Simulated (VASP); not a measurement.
**Te2Mo: single point with r2SCAN**

Te2Mo:

```xyz
6
Lattice="3.4359 0.0000 0.0000 -1.7179 2.9755 0.0000 0.0000 0.0000 13.7514" Properties=species:S:1:pos:R:3 pbc="T T T"
Mo    0.0000    1.9837    3.4378
Mo    1.7179    0.9918   10.3135
Te    1.7179    0.9918    5.2610
Te    1.7179    0.9918    1.6146
Te    0.0000    1.9837   12.1367
Te    0.0000    1.9837    8.4903
```

This cell differs from its parent crystal: strain -3.0%.

```json
{
 "Program": "VASP 6.6.1",
 "Task": "single point",
 "Functional": "r2SCAN",
 "Potentials or basis": "VASP PAW PBE potentials, release 64 (Mo_sv, Te)",
 "Cutoff": "520 eV",
 "k mesh": "12 × 12 × 2",
 "Occupations": "gaussian, width 0.01 eV",
 "Spin": "no spin polarisation",
 "Dipole correction": "no",
 "Further INCAR settings": "ALGO = Normal; EDIFF = 1e-06; NBANDS = 35"
}
```

| Quantity | Value |
| --- | --- |
| Pressure | 6.7 GPa |
| Band gap on the k mesh | 0.81 eV (least direct gap 1.09 eV) |

Forces in eV/Å, atoms in the order of the input:
```
Mo   0.000  0.000  0.000
Mo   0.000  0.000  0.000
Te   0.000  0.000 -0.003
Te   0.000  0.000  0.003
Te   0.000  0.000 -0.003
Te   0.000  0.000  0.003
```

Stress tensor (GPa, compression positive):
```
7.71 0.00 0.00
0.00 7.71 0.00
0.00 0.00 4.64
```

Levels at points of the mesh, in eV from the valence-band top:
```csv
k point,band 24,band 25,band 26,band 27,band 28,band 29
"(0.00, 0.00, 0.00)",-0.95,-0.38,-0.02,3.31,3.31,3.50
"(0.50, 0.00, 0.00)",-1.08,-0.54,-0.13,1.59,1.66,1.68
"(0.00, 0.00, 0.50)",-0.97,-0.12,-0.12,3.35,3.35,3.35
"(0.50, 0.00, 0.50)",-1.07,-0.34,-0.34,1.62,1.62,1.93
```

Wall time 7.7 min on 1 thread of AMD EPYC 9R45 96-Core Processor (Zen 5) (shared host), peak memory 0.37 GiB.

Caveat: the cell differs from its parent crystal (strain -3.0%); the cell stands under pressure; the PAW data sets were made with another functional, which shifts forces and pressure a little; spin-orbit coupling is left out, which moves the levels of the heavy elements. A k mesh can miss the band edges.
